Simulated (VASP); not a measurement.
# KCl (F-43m) in VASP: a series of runs

Aim: see how the results for KCl move with the level of theory and the settings. Levels: LDA, PBE. Tasks: single point.

All numbers are computed with VASP 6.6.1; they aren't measurements. Logs are shortened: lines on timing, memory, paths and dates and some standing lists are left out, and cuts for length are marked.

## Step 1: The cell of the first run

The structure is cubic, space group F-43m (No. 216). The conventional cell has a = 7.015 Å, b = 7.015 Å, c = 7.015 Å, α = 90.00°, β = 90.00°, γ = 90.00°. K (site symmetry -43m) has 4 Cl at 3.04 Å within 4.0 Å. Cl (site symmetry -43m) has 4 K at 3.04 Å within 4.0 Å.

## Step 2: Single point, LDA

Contents of INCAR:

```
PREC = Accurate
ENCUT = 500
EDIFF = 1E-6
ISMEAR = 0
SIGMA = 0.01
LREAL = False
LASPH = True
NELM = 120
ALGO = Normal
ISIF = 2
LWAVE = False
LCHARG = False
GGA = CA
NBANDS = 15
GGA_COMPAT = False
```

Contents of KPOINTS:

```
Automatic mesh
0
Gamma
  4 4 4
```

Contents of POSCAR:

```
KCl
1.0
    0.0000000000      3.5072828304      3.5072828304
    3.5072828304      0.0000000000      3.5072828304
    3.5072828304      3.5072828304      0.0000000000
K Cl
1 1
Direct
    0.0000000000      0.0000000000      0.0000000000
    0.2500000000      0.2500000000      0.2500000000
```

Potentials or basis: VASP PAW LDA potentials, release 64 (K_sv, Cl).

On the command line:

```bash
$ cat potpaw_LDA.64/K_sv/POTCAR potpaw_LDA.64/Cl/POTCAR > POTCAR
$ mpirun -np 1 vasp_std > vasp.out
```

OUTCAR:

```text
PREC = Accurate
   ENCUT = 500
   EDIFF = 1E-6
   ISMEAR = 0
   LREAL = False
   LASPH = True
   NELM = 120
   ISIF = 2
   GGA = CA

 ion  position               nearest neighbor table
   1  0.000  0.000  0.000-   2 3.04   2 3.04   2 3.04   2 3.04
   2  0.250  0.250  0.250-   1 3.04   1 3.04   1 3.04   1 3.04

  LATTYP: Found a face centered cubic cell.
 ALAT       =     7.0145656608

  Lattice vectors:

 A1 = (   0.0000000000,   3.5072828304,   3.5072828304)
 A2 = (   3.5072828304,   0.0000000000,   3.5072828304)
 A3 = (   3.5072828304,   3.5072828304,   0.0000000000)

Analysis of symmetry for initial positions (statically):
=====================================================================
 Subroutine PRICEL returns:
 Original cell was already a primitive cell.

 Routine SETGRP: Setting up the symmetry group for a
 face centered cubic supercell.

 Subroutine GETGRP returns: Found 24 space group operations
 (whereof 24 operations were pure point group operations)
 out of a pool of 48 trial point group operations.

The static configuration has the point symmetry T_d .

Analysis of symmetry for dynamics (positions and initial velocities):
=====================================================================
 Subroutine PRICEL returns:
 Original cell was already a primitive cell.

 Routine SETGRP: Setting up the symmetry group for a
 face centered cubic supercell.

 Subroutine GETGRP returns: Found 24 space group operations
 (whereof 24 operations were pure point group operations)
 out of a pool of 48 trial point group operations.

The dynamic configuration has the point symmetry T_d .

 Subroutine INISYM returns: Found 24 space group operations
 (whereof 24 operations are pure point group operations),
 and found     1 'primitive' translations

----------------------------------------------------------------------------------------

                                     Primitive cell

  volume of cell :      86.2864

  direct lattice vectors                    reciprocal lattice vectors
     0.000000000  3.507282830  3.507282830    -0.142560502  0.142560502  0.142560502
     3.507282830  0.000000000  3.507282830     0.142560502 -0.142560502  0.142560502
     3.507282830  3.507282830  0.000000000     0.142560502  0.142560502 -0.142560502

  length of vectors
     4.960046946  4.960046946  4.960046946     0.246922032  0.246922032  0.246922032

  position of ions in fractional coordinates (direct lattice)
     0.000000000  0.000000000  0.000000000
     0.250000000  0.250000000  0.250000000

  ion indices of the primitive-cell ions
   primitive index   ion index
                 1           1
                 2           2

----------------------------------------------------------------------------------------

 KPOINTS: Automatic mesh

Automatic generation of k-mesh.
 Grid dimensions read from file:
 generate k-points for:    4    4    4

 Generating k-lattice:

  Cartesian coordinates                     Fractional coordinates (reciprocal lattice)
    -0.035640125  0.035640125  0.035640125     0.250000000  0.000000000  0.000000000
     0.035640125 -0.035640125  0.035640125     0.000000000  0.250000000  0.000000000
     0.035640125  0.035640125 -0.035640125     0.000000000  0.000000000  0.250000000

  Length of vectors
     0.061730508  0.061730508  0.061730508

  Shift w.r.t. Gamma in fractional coordinates (k-lattice)
     0.000000000  0.000000000  0.000000000

 Subroutine IBZKPT returns following result:
 ===========================================

 Found      8 irreducible k-points:

 Following reciprocal coordinates:
            Coordinates               Weight
  0.000000  0.000000  0.000000      1.000000
  0.250000  0.000000  0.000000      8.000000
  0.500000  0.000000  0.000000      4.000000
  0.250000  0.250000  0.000000      6.000000
  0.500000  0.250000  0.000000     24.000000
 -0.250000  0.250000  0.000000     12.000000
  0.500000  0.500000  0.000000      3.000000
 -0.250000  0.500000  0.250000      6.000000
   k-points           NKPTS =      8   k-points in BZ     NKDIM =      8   number of bands    NBANDS=     15
   number of dos      NEDOS =    301   number of ions     NIONS =      2
   total plane-waves  NPLWV =  46656
   dimension x,y,z NGX =    36 NGY =   36 NGZ =   36
   dimension x,y,z NGXF=    72 NGYF=   72 NGZF=   72
   ions per type =               1   1
   NGX,Y,Z   is equivalent  to a cutoff of  12.07, 12.07, 12.07 a.u.
   NGXF,Y,Z  is equivalent  to a cutoff of  24.13, 24.13, 24.13 a.u.
 SYSTEM =  unknown system
   PREC   = accura    normal or accurate (medium, high low for compatibility)
   ISTART =      0    job   : 0-new  1-cont  2-samecut
   ICHARG =      2    charge: 1-file 2-atom 10-const
   ISPIN  =      1    spin polarized calculation?
   LNONCOLLINEAR =      F non collinear calculations
   LSORBIT =      F    spin-orbit coupling
   LASPH  =      T    aspherical Exc in radial PAW
   ENCUT  =  500.0 eV  36.75 Ry    6.06 a.u.   9.04  9.04  9.04*2*pi/ulx,y,z
   NELM   =    120;   NELMIN=  2; NELMDL= -5     # of ELM steps
   EDIFF  = 0.1E-05   stopping-criterion for ELM
   LREAL  =      F    real-space projection
   EDIFFG = 0.1E-04   stopping-criterion for IOM
   NSW    =      0    number of steps for IOM
   IBRION =     -1    ionic relax: 0-MD 1-quasi-New 2-CG
   NFREE  =      0    steps in history (QN), initial steepest desc. (CG)
   ISIF   =      2    stress and relaxation
   ISYM   =      2    0-nonsym 1-usesym 2-fastsym
   POTIM  = 0.5000    time-step for ionic-motion
   TEBEG  =    0.0;   TEEND  =   0.0 temperature during run
   PSTRESS=    0.0 pullay stress
   NELECT =      16.0000    total number of electrons
   NUPDOWN=      -1.0000    fix difference up-down
   EMIN   =  10.00;   EMAX   =-10.00  energy-range for DOS
   EFERMI =   0.00;   METHOD = LEGACY
   ISMEAR =     0;   SIGMA  =   0.01  broadening in eV -4-tet -1-fermi 0-gaus
   EFERMI_NEDOS =   21; number of points for ismear=-14 and -15
   IALGO  =     38    algorithm
   IMIX   =      4    mixing-type and parameters
     AMIX     =   0.40;   BMIX     =  1.00
     AMIX_MAG =   1.60;   BMIX_MAG =  1.00
  volume/ion in A,a.u.               =      43.14       291.14
  Fermi-wavevector in a.u.,A,eV,Ry     =   0.933542  1.764139 11.857496  0.871501
  Thomas-Fermi vector in A             =   2.060255
   LORBIT       =      0    0 simple, 1 ext, 2 COOP (PROOUT), +10 PAW based schemes
   GGA     = CA    functional components
   LHFCALC =     F    Hartree Fock is set to
   AEXX    =    0.0000 exact exchange contribution
   IVDW    =     0    specifies the selected vdW correction
   LEPSILON=     F    determine dielectric tensor
   LRPA    =     F    only Hartree local field effects (RPA)
 non-spin polarized calculation
 Gauss-broadening in eV      SIGMA  =   0.01
  energy-cutoff  :      500.00
  volume of cell :       86.29
 maximum number of plane-waves:      2209
   NGX = 19   NGY = 19   NGZ = 19

 number of electron      16.0000000 magnetization

 Free energy of the ion-electron system (eV)
  ---------------------------------------------------
  ext. energy  EPLUGINS =         0.00000000
  ---------------------------------------------------
  free energy    TOTEN  =        -7.04789839 eV

  energy without entropy =       -7.04789839  energy(sigma->0) =       -7.04789839

 E-fermi :  -3.4000     XC(G=0):  -6.6161

 val. band max:       -3.4492161002   @ k =   0.5000   0.5000   0.0000
 cond. band min:       1.0184207835   @ k =   0.0000   0.0000   0.0000
 fundamental gap:      4.4676368838
 Fermi energy:        -3.4000172202

 k-point     1 :       0.0000    0.0000    0.0000
  band No.  band energies     occupation
      1     -30.3405      2.00000
      2     -15.0821      2.00000
      3     -14.0742      2.00000
      4     -14.0742      2.00000
      5     -14.0742      2.00000
      6      -3.4913      2.00000
      7      -3.4913      2.00000
      8      -3.4913      2.00000
      9       1.0184      0.00000
     10       5.7042      0.00000
     11       5.7042      0.00000
     12       6.7075      0.00000
     13       6.7075      0.00000
     14       6.7075      0.00000
     15       7.7559      0.00000

 k-point     2 :       0.2500    0.0000    0.0000
  band No.  band energies     occupation
      1     -30.3389      2.00000
      2     -15.1888      2.00000
      3     -14.0798      2.00000
      4     -14.0798      2.00000
      5     -13.9574      2.00000
      6      -3.6823      2.00000
      7      -3.4751      2.00000
      8      -3.4751      2.00000
      9       1.9253      0.00000
     10       5.3050      0.00000
     11       5.3050      0.00000
     12       5.6885      0.00000
     13       6.7351      0.00000
     14       7.1418      0.00000
     15       7.1418      0.00000

 k-point     3 :       0.5000    0.0000    0.0000
  band No.  band energies     occupation
      1     -30.3373      2.00000
      2     -15.2769      2.00000
      3     -14.0854      2.00000
      4     -14.0854      2.00000
      5     -13.8602      2.00000
      6      -3.8169      2.00000
      7      -3.4601      2.00000
      8      -3.4601      2.00000
      9       3.5454      0.00000
     10       3.6809      0.00000
     11       5.2649      0.00000
     12       5.2649      0.00000
     13       6.7793      0.00000
     14       6.7793      0.00000
     15       7.3727      0.00000
[... 55 lines left out ...]
 k-point     7 :       0.5000    0.5000    0.0000
  band No.  band energies     occupation
      1     -30.3362      2.00000
      2     -15.3259      2.00000
      3     -14.1017      2.00000
      4     -14.1017      2.00000
      5     -13.7788      2.00000
      6      -3.8841      2.00000
      7      -3.4492      2.00000
      8      -3.4492      2.00000
      9       2.9618      0.00000
     10       3.9695      0.00000
     11       6.1389      0.00000
     12       6.6354      0.00000
     13       6.6354      0.00000
     14       6.7856      0.00000
     15       7.0546      0.00000

 k-point     8 :      -0.2500    0.5000    0.2500
  band No.  band energies     occupation
      1     -30.3362      2.00000
      2     -15.3234      2.00000
      3     -14.1138      2.00000
      4     -14.1022      2.00000
      5     -13.7694      2.00000
      6      -3.7028      2.00000
      7      -3.6366      2.00000
      8      -3.4547      2.00000
      9       3.1647      0.00000
     10       3.9628      0.00000
     11       6.0307      0.00000
     12       6.0986      0.00000
     13       6.3563      0.00000
     14       6.7993      0.00000
     15       7.5230      0.00000

------------------------ aborting loop because EDIFF is reached ----------------------------------------

  FORCE on cell =-STRESS in cart. coord.  units (eV):
  Direction    XX          YY          ZZ          XY          YZ          ZX
  --------------------------------------------------------------------------------------
  -------------------------------------------------------------------------------------
  Total       -0.6428359     -0.6428359     -0.6428359     -0.0000000     -0.0000000     -0.0000000
  in kB      -11.9362621    -11.9362621    -11.9362621     -0.0000000     -0.0000000     -0.0000000
  external PRESSURE =     -11.9362621 kB  Pullay stress =       0.0000000 kB

 VOLUME and BASIS-vectors are now :
 -----------------------------------------------------------------------------
  energy-cutoff  :      500.00
  volume of cell :       86.29
      direct lattice vectors                 reciprocal lattice vectors
     0.000000000  3.507282830  3.507282830    -0.142560502  0.142560502  0.142560502
     3.507282830  0.000000000  3.507282830     0.142560502 -0.142560502  0.142560502
     3.507282830  3.507282830  0.000000000     0.142560502  0.142560502 -0.142560502

 POSITION                                       TOTAL-FORCE (eV/Angst)
 -----------------------------------------------------------------------------------
      0.00000      0.00000      0.00000        -0.000000     -0.000000     -0.000000
      1.75364      1.75364      1.75364         0.000000      0.000000      0.000000
 -----------------------------------------------------------------------------------
    total drift:                                0.000000      0.000000     -0.000000

  FREE ENERGIE OF THE ION-ELECTRON SYSTEM (eV)
  ---------------------------------------------------
  free  energy   TOTEN  =        -7.0478983927 eV

  energy  without entropy=       -7.0478983927  energy(sigma->0) =       -7.04789839
```

It took 6.2 s on 1 thread of AMD EPYC 9R45 (Zen 5), shared host; peak memory 0.14 GiB.

What came out:

```yaml
Free_energy: -7.0479 eV
Pressure: -1.2 GPa
Band_gap_on_the_k_mesh: 4.47 eV, indirect (least direct gap 4.51 eV)
```

## Step 3: Single point, PBE

Contents of INCAR:

```
SYSTEM = KCl
ALGO = Normal
EDIFF = 1E-6
ENCUT = 500
GGA = PE
GGA_COMPAT = .FALSE.
ISIF = 2
ISMEAR = 0
LASPH = .TRUE.
LCHARG = .FALSE.
LREAL = .FALSE.
LWAVE = .FALSE.
NBANDS = 15
NELM = 120
PREC = Accurate
SIGMA = 0.01
```

Contents of KPOINTS:

```
k-points
0
G
  6 6 6
  0 0 0
```

POSCAR is that of step 2.

Potentials or basis: VASP PAW PBE potentials, release 64 (K_sv, Cl).

On the command line:

```bash
$ cat potpaw_PBE.64/K_sv/POTCAR potpaw_PBE.64/Cl/POTCAR > POTCAR
$ mpirun -np 1 vasp_std > vasp.out
```

Wall time 12 s (1 thread of AMD EPYC 9R45 (Zen 5), shared host); peak memory 0.17 GiB.

It converged, with:

| Quantity | Value |
| --- | --- |
| Free energy | -6.6184 eV |
| Pressure | 0.3 GPa |
| Band gap on the k mesh | 4.77 eV, indirect (least direct gap 4.81 eV) |

Levels at points of the mesh, in eV from the valence-band top:
| k point | band 6 | band 7 | band 8 | band 9 | band 10 | band 11 |
| --- | --- | --- | --- | --- | --- | --- |
| (0.00, 0.00, 0.00) | -0.04 | -0.04 | -0.04 | 4.77 | 9.37 | 9.37 |
| (0.50, 0.00, 0.00) | -0.34 | -0.01 | -0.01 | 7.28 | 7.41 | 8.95 |
| (0.50, 0.50, 0.00) | -0.40 | 0.00 | 0.00 | 6.68 | 7.69 | 9.87 |

A k mesh can miss the band edges.
